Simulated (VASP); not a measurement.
# HfN (Imm2) in VASP: further runs

HfN is run at these levels: PBEsol; tasks: single point.

Everything below comes from runs of VASP 6.6.1. Logs are shortened: lines on timing, memory, paths and dates and some standing lists are left out, and cuts for length are marked.

## (1) The cell of the first run

It takes space group Imm2 (No. 44, orthorhombic). The conventional cell has a = 3.195 Å, b = 4.518 Å, c = 3.195 Å, α = 90.00°, β = 90.00°, γ = 90.00°. Within 2.9 Å of Hf (site symmetry mm2) lie 6 N at 2.19 to 2.33 Å. N (site symmetry mm2) has 6 Hf at 2.19 to 2.33 Å within 2.9 Å.

## (2) Single point, PBEsol

Input file INCAR:

```
SYSTEM = HfN
  ALGO = Normal
  EDIFF = 1E-7
  ENCUT = 520
  GGA = PS
  ISIF = 2
  ISMEAR = 0
  LASPH = .TRUE.
  LCHARG = .FALSE.
  LREAL = .FALSE.
  LWAVE = .FALSE.
  NBANDS = 14
  NELM = 80
  PREC = Accurate
  SIGMA = 0.15
```

Input file KPOINTS:

```
k-points
0
G
  18 18 18
  0 0 0
```

Input file POSCAR:

```
HfN
1.0
    0.0000000000      2.2590000000      2.2590000000
    2.2590000000      0.0000000000      2.2590000000
    2.2590000000      2.2590000000      0.0000000000
Hf N
1 1
Direct
    0.0000000000      0.0000000000      0.0000000000
    0.5313017610      0.5000000000      0.5000000000
```

Potentials or basis: VASP PAW PBE potentials, release 64 (Hf_pv, N).

Launch:

```bash
$ cat potpaw_PBE.64/Hf_pv/POTCAR potpaw_PBE.64/N/POTCAR > POTCAR
$ mpirun -np 1 vasp_std > vasp.out
```

OUTCAR:

```text
SYSTEM = HfN
   EDIFF = 1E-7
   ENCUT = 520
   GGA = PS
   ISIF = 2
   ISMEAR = 0
   LASPH = .TRUE.
   LREAL = .FALSE.
   NELM = 80
   PREC = Accurate

 ion  position               nearest neighbor table
   1  0.000  0.000  0.000-   2 2.19   2 2.19   2 2.26   2 2.26   2 2.33   2 2.33
   2  0.531  0.500  0.500-   1 2.19   1 2.19   1 2.26   1 2.26   1 2.33   1 2.33

  LATTYP: Found a face centered cubic cell.
 ALAT       =     4.5180000000

  Lattice vectors:

 A1 = (   0.0000000000,   2.2590000000,   2.2590000000)
 A2 = (   2.2590000000,   0.0000000000,   2.2590000000)
 A3 = (   2.2590000000,   2.2590000000,   0.0000000000)

Analysis of symmetry for initial positions (statically):
=====================================================================
 Subroutine PRICEL returns:
 Original cell was already a primitive cell.

 Routine SETGRP: Setting up the symmetry group for a
 face centered cubic supercell.

 Subroutine GETGRP returns: Found  4 space group operations
 (whereof  4 operations were pure point group operations)
 out of a pool of 48 trial point group operations.

The static configuration has the point symmetry C_2v.

Analysis of symmetry for dynamics (positions and initial velocities):
=====================================================================
 Subroutine PRICEL returns:
 Original cell was already a primitive cell.

 Routine SETGRP: Setting up the symmetry group for a
 face centered cubic supercell.

 Subroutine GETGRP returns: Found  4 space group operations
 (whereof  4 operations were pure point group operations)
 out of a pool of 48 trial point group operations.

The dynamic configuration has the point symmetry C_2v.

 Subroutine INISYM returns: Found  4 space group operations
 (whereof  4 operations are pure point group operations),
 and found     1 'primitive' translations

----------------------------------------------------------------------------------------

                                     Primitive cell

  volume of cell :      23.0557

  direct lattice vectors                    reciprocal lattice vectors
     0.000000000  2.259000000  2.259000000    -0.221336875  0.221336875  0.221336875
     2.259000000  0.000000000  2.259000000     0.221336875 -0.221336875  0.221336875
     2.259000000  2.259000000  0.000000000     0.221336875  0.221336875 -0.221336875

  length of vectors
     3.194708437  3.194708437  3.194708437     0.383366713  0.383366713  0.383366713

  position of ions in fractional coordinates (direct lattice)
     0.000000000  0.000000000  0.000000000
     0.531301761  0.500000000  0.500000000

  ion indices of the primitive-cell ions
   primitive index   ion index
                 1           1
                 2           2

----------------------------------------------------------------------------------------

 KPOINTS: k-points

Automatic generation of k-mesh.
 Grid dimensions read from file:
 generate k-points for:   18   18   18

 Generating k-lattice:

  Cartesian coordinates                     Fractional coordinates (reciprocal lattice)
    -0.012296493  0.012296493  0.012296493     0.055555556  0.000000000  0.000000000
     0.012296493 -0.012296493  0.012296493     0.000000000  0.055555556  0.000000000
     0.012296493  0.012296493 -0.012296493     0.000000000  0.000000000  0.055555556

  Length of vectors
     0.021298151  0.021298151  0.021298151

  Shift w.r.t. Gamma in fractional coordinates (k-lattice)
     0.000000000  0.000000000  0.000000000

 Subroutine IBZKPT returns following result:
 ===========================================

 Found    865 irreducible k-points:

 Following reciprocal coordinates:
            Coordinates               Weight
  0.000000  0.000000  0.000000      1.000000
  0.055556  0.000000  0.000000      4.000000
  0.000000  0.055556  0.000000      4.000000
  0.111111  0.000000  0.000000      4.000000
  0.000000  0.111111  0.000000      4.000000
  0.166667  0.000000  0.000000      4.000000
[... 16 lines left out ...]
  0.000000  0.111111  0.055556      4.000000
  0.055556  0.000000  0.111111      8.000000
 [... further k-points ...]
   k-points           NKPTS =    865   k-points in BZ     NKDIM =    865   number of bands    NBANDS=     14
   number of dos      NEDOS =    301   number of ions     NIONS =      2
   total plane-waves  NPLWV =  13824
   dimension x,y,z NGX =    24 NGY =   24 NGZ =   24
   dimension x,y,z NGXF=    48 NGYF=   48 NGZF=   48
   ions per type =               1   1
   NGX,Y,Z   is equivalent  to a cutoff of  12.49, 12.49, 12.49 a.u.
   NGXF,Y,Z  is equivalent  to a cutoff of  24.98, 24.98, 24.98 a.u.
 SYSTEM =  HfN
   PREC   = accura    normal or accurate (medium, high low for compatibility)
   ISTART =      0    job   : 0-new  1-cont  2-samecut
   ICHARG =      2    charge: 1-file 2-atom 10-const
   ISPIN  =      1    spin polarized calculation?
   LNONCOLLINEAR =      F non collinear calculations
   LSORBIT =      F    spin-orbit coupling
   LASPH  =      T    aspherical Exc in radial PAW
   ENCUT  =  520.0 eV  38.22 Ry    6.18 a.u.   5.94  5.94  5.94*2*pi/ulx,y,z
   NELM   =     80;   NELMIN=  2; NELMDL= -5     # of ELM steps
   EDIFF  = 0.1E-06   stopping-criterion for ELM
   LREAL  =      F    real-space projection
   EDIFFG = 0.1E-05   stopping-criterion for IOM
   NSW    =      0    number of steps for IOM
   IBRION =     -1    ionic relax: 0-MD 1-quasi-New 2-CG
   NFREE  =      0    steps in history (QN), initial steepest desc. (CG)
   ISIF   =      2    stress and relaxation
   ISYM   =      2    0-nonsym 1-usesym 2-fastsym
   POTIM  = 0.5000    time-step for ionic-motion
   TEBEG  =    0.0;   TEEND  =   0.0 temperature during run
   PSTRESS=    0.0 pullay stress
   NELECT =      15.0000    total number of electrons
   NUPDOWN=      -1.0000    fix difference up-down
   EMIN   =  10.00;   EMAX   =-10.00  energy-range for DOS
   EFERMI =   0.00;   METHOD = LEGACY
   ISMEAR =     0;   SIGMA  =   0.15  broadening in eV -4-tet -1-fermi 0-gaus
   EFERMI_NEDOS =   21; number of points for ismear=-14 and -15
   IALGO  =     38    algorithm
   IMIX   =      4    mixing-type and parameters
     AMIX     =   0.40;   BMIX     =  1.00
     AMIX_MAG =   1.60;   BMIX_MAG =  1.00
  volume/ion in A,a.u.               =      11.53        77.79
  Fermi-wavevector in a.u.,A,eV,Ry     =   1.418553  2.680677 27.378918  2.012294
  Thomas-Fermi vector in A             =   2.539667
   LORBIT       =      0    0 simple, 1 ext, 2 COOP (PROOUT), +10 PAW based schemes
   GGA     = PS    functional components
   LHFCALC =     F    Hartree Fock is set to
   AEXX    =    0.0000 exact exchange contribution
   IVDW    =     0    specifies the selected vdW correction
   LEPSILON=     F    determine dielectric tensor
   LRPA    =     F    only Hartree local field effects (RPA)
 non-spin polarized calculation
 Gauss-broadening in eV      SIGMA  =   0.15
  energy-cutoff  :      520.00
  volume of cell :       23.06
 maximum number of plane-waves:       636
   NGX = 11   NGY = 11   NGZ = 11

 number of electron      14.9999999 magnetization

 Free energy of the ion-electron system (eV)
  ---------------------------------------------------
  ext. energy  EPLUGINS =         0.00000000
  ---------------------------------------------------
  free energy    TOTEN  =       -22.93158029 eV

  energy without entropy =      -22.92428472  energy(sigma->0) =      -22.92793250

 E-fermi :   8.1801     XC(G=0): -12.8898

 val. band max:        8.1769703518   @ k =   0.0556   0.0000  -0.1667
 cond. band min:       8.1803844295   @ k =   0.2222   0.4444  -0.1667
 fundamental gap:      0.0034140777
 Fermi energy:         8.1800592095

 k-point     1 :       0.0000    0.0000    0.0000
  band No.  band energies     occupation
      1     -22.8598      2.00000
      2     -22.8525      2.00000
      3     -22.8484      2.00000
      4      -9.2405      2.00000
      5       5.0302      2.00000
      6       5.0555      2.00000
      7       5.0927      2.00000
      8       7.8281      1.99909
      9       8.0100      1.89124
     10       8.0239      1.85906
     11       9.9861      0.00000
     12      10.2105      0.00000
     13      10.3126      0.00000
     14      17.7130      0.00000

 k-point     2 :       0.0556    0.0000    0.0000
  band No.  band energies     occupation
      1     -22.8895      2.00000
      2     -22.8552      2.00000
      3     -22.8539      2.00000
      4      -9.1681      2.00000
      5       4.6741      2.00000
      6       4.9137      2.00000
      7       4.9519      2.00000
      8       7.9318      1.98077
      9       8.0100      1.89113
     10       8.1430      1.27300
     11      10.2182      0.00000
     12      10.4773      0.00000
     13      10.5502      0.00000
     14      17.9592      0.00000

 k-point     3 :       0.0000    0.0556    0.0000
  band No.  band energies     occupation
      1     -22.8848      2.00000
      2     -22.8616      2.00000
      3     -22.8523      2.00000
      4      -9.1676      2.00000
      5       4.6174      2.00000
      6       4.8997      2.00000
      7       5.0485      2.00000
      8       7.8464      1.99835
      9       8.0379      1.81970
     10       8.1596      1.15297
     11      10.2042      0.00000
     12      10.4634      0.00000
     13      10.5932      0.00000
     14      17.9578      0.00000
[... 324 lines left out ...]
 k-point    23 :       0.0000    0.1111    0.0556
  band No.  band energies     occupation
      1     -22.9504      2.00000
      2     -22.8802      2.00000
      3     -22.8646      2.00000
      4      -8.9845      2.00000
      5       3.8314      2.00000
      6       4.6006      2.00000
      7       4.8445      2.00000
      8       7.6783      2.00000
      9       8.3979      0.04001
     10       8.5166      0.00151
     11      10.4165      0.00000
     12      10.7043      0.00000
     13      11.7433      0.00000
     14      18.5779      0.00000

 k-point    24 :       0.0556    0.0000    0.1111
  band No.  band energies     occupation
      1     -22.9535      2.00000
      2     -22.8760      2.00000
      3     -22.8662      2.00000
      4      -8.9831      2.00000
      5       3.8361      2.00000
      6       4.6436      2.00000
      7       4.7906      2.00000
      8       7.6294      2.00000
      9       8.4446      0.01262
     10       8.5635      0.00030
     11      10.4187      0.00000
     12      10.6179      0.00000
     13      11.7905      0.00000
     14      18.5770      0.00000

 [... further k-points ...]

------------------------ aborting loop because EDIFF is reached ----------------------------------------

  FORCE on cell =-STRESS in cart. coord.  units (eV):
  Direction    XX          YY          ZZ          XY          YZ          ZX
  --------------------------------------------------------------------------------------
  -------------------------------------------------------------------------------------
  Total       -0.7274727     -0.4612639     -0.4612639      0.0000000     -0.0426451      0.0000000
  in kB      -50.5531927    -32.0539390    -32.0539390      0.0000000     -2.9634757      0.0000000
  external PRESSURE =     -38.2203569 kB  Pullay stress =       0.0000000 kB

 VOLUME and BASIS-vectors are now :
 -----------------------------------------------------------------------------
  energy-cutoff  :      520.00
  volume of cell :       23.06
      direct lattice vectors                 reciprocal lattice vectors
     0.000000000  2.259000000  2.259000000    -0.221336875  0.221336875  0.221336875
     2.259000000  0.000000000  2.259000000     0.221336875 -0.221336875  0.221336875
     2.259000000  2.259000000  0.000000000     0.221336875  0.221336875 -0.221336875

 POSITION                                       TOTAL-FORCE (eV/Angst)
 -----------------------------------------------------------------------------------
      0.00000      0.00000      0.00000         0.000000      0.811950      0.811950
      2.25900      2.32971      2.32971         0.000000     -0.811950     -0.811950
 -----------------------------------------------------------------------------------
    total drift:                                0.000000      0.000009      0.000009

  FREE ENERGIE OF THE ION-ELECTRON SYSTEM (eV)
  ---------------------------------------------------
  free  energy   TOTEN  =       -22.9315802934 eV

  energy  without entropy=      -22.9242847154  energy(sigma->0) =      -22.92793250
```

Wall time 80 s (1 thread of Intel Xeon 6975P-C (Granite Rapids), shared host); peak memory 0.39 GiB.

What came out:

```
Free energy            : -22.9316 eV
Pressure               : -3.8 GPa
Largest force          : 1.148 eV/Å
Band gap on the k mesh : zero (an odd number of electrons rules out a gap without spin polarisation)
```

Forces in eV/Å, atoms in the order of the input:
```
Hf   0.000  0.812  0.812
N    0.000 -0.812 -0.812
```

Levels at points of the mesh, in eV from the Fermi level:
```csv
k point,band 6,band 7,band 8,band 9,band 10,band 11
"(0.00, 0.00, 0.00)",-3.12,-3.09,-0.35,-0.17,-0.16,1.81
"(0.50, 0.00, 0.00)",-6.18,-6.15,3.24,3.71,3.75,4.51
"(0.00, 0.50, 0.00)",-6.14,-6.10,3.28,3.59,3.72,4.43
"(0.50, 0.50, 0.00)",-4.26,-3.66,-3.19,4.15,5.55,5.57
"(0.00, 0.50, 0.50)",-4.46,-3.68,-2.96,4.17,5.55,5.57
```

Caveat: the cell differs from its parent crystal (all N atoms moved -0.100 Å, as atom 2 towards its neighbour atom 2 (N) at 3.195 Å); the cell stands under tension; the PAW data sets were made with another functional, which shifts forces and pressure a little; spin-orbit coupling is left out, which moves the levels of the heavy elements; an odd number of electrons without spin polarisation forces a metal; a magnetic or distorted state may lie lower.

## (3) Single point, PBEsol

Input file INCAR:

```
SYSTEM = HfN
PREC = Accurate
ENCUT = 520
EDIFF = 1E-6
ISMEAR = 0
SIGMA = 0.15
LREAL = .FALSE.
LASPH = .TRUE.
NELM = 100
ALGO = Normal
ISIF = 2
LWAVE = .FALSE.
LCHARG = .TRUE.
GGA = PS
LELF = .TRUE.
LVHAR = .TRUE.
NBANDS = 14
```

Input file KPOINTS:

```
regular mesh
0
G
  18 18 18
  0 0 0
```

POSCAR: that of step 2 with these lines changed.

```diff
@@ -9,2 +9,2 @@
     0.0000000000      0.0000000000      0.0000000000
-    0.5313017610      0.5000000000      0.5000000000
+    0.4843491195      0.5000000000      0.5000000000
```

Potentials or basis: VASP PAW PBE potentials, release 64 (Hf_pv, N).

Launch:

```bash
$ cat potpaw_PBE.64/Hf_pv/POTCAR potpaw_PBE.64/N/POTCAR > POTCAR
$ mpirun -np 1 vasp_std > vasp.out
```

It took 85 s on 1 thread of Intel Xeon 6975P-C (Granite Rapids), shared host; peak memory 0.39 GiB.

It converged, with:

| Quantity | Value |
| --- | --- |
| Free energy | -22.9748 eV |
| Pressure | -4.8 GPa |
| Largest force | 0.578 eV/Å |
| Band gap on the k mesh | zero (an odd number of electrons rules out a gap without spin polarisation) |

Forces in eV/Å, atoms in the order of the input:
```
Hf   0.000 -0.408 -0.408
N    0.000  0.408  0.408
```

Stress tensor (GPa, compression positive):
```
-5.15  0.00  0.00
 0.00 -4.69 -0.07
 0.00 -0.07 -4.69
```

Levels at points of the mesh, in eV from the Fermi level:
```
           k point  band 6  band 7  band 8  band 9  band 10  band 11
(0.00, 0.00, 0.00)   -3.01   -3.00   -0.36   -0.31    -0.30     1.82
(0.50, 0.00, 0.00)   -6.17   -6.16    3.29    3.72     3.73     4.44
(0.00, 0.50, 0.00)   -6.16   -6.15    3.30    3.69     3.72     4.42
(0.50, 0.50, 0.00)   -4.01   -3.65   -3.45    4.11     5.56     5.56
(0.00, 0.50, 0.50)   -4.11   -3.65   -3.35    4.12     5.56     5.56
```

Caveat: the cell differs from its parent crystal (all N atoms moved +0.050 Å, as atom 2 towards its neighbour atom 2 (N) at 3.195 Å); the cell stands under tension; the PAW data sets were made with another functional, which shifts forces and pressure a little; spin-orbit coupling is left out, which moves the levels of the heavy elements; an odd number of electrons without spin polarisation forces a metal; a magnetic or distorted state may lie lower.

The gap in the log of VASP goes by the Fermi energy; the results here count the filled bands.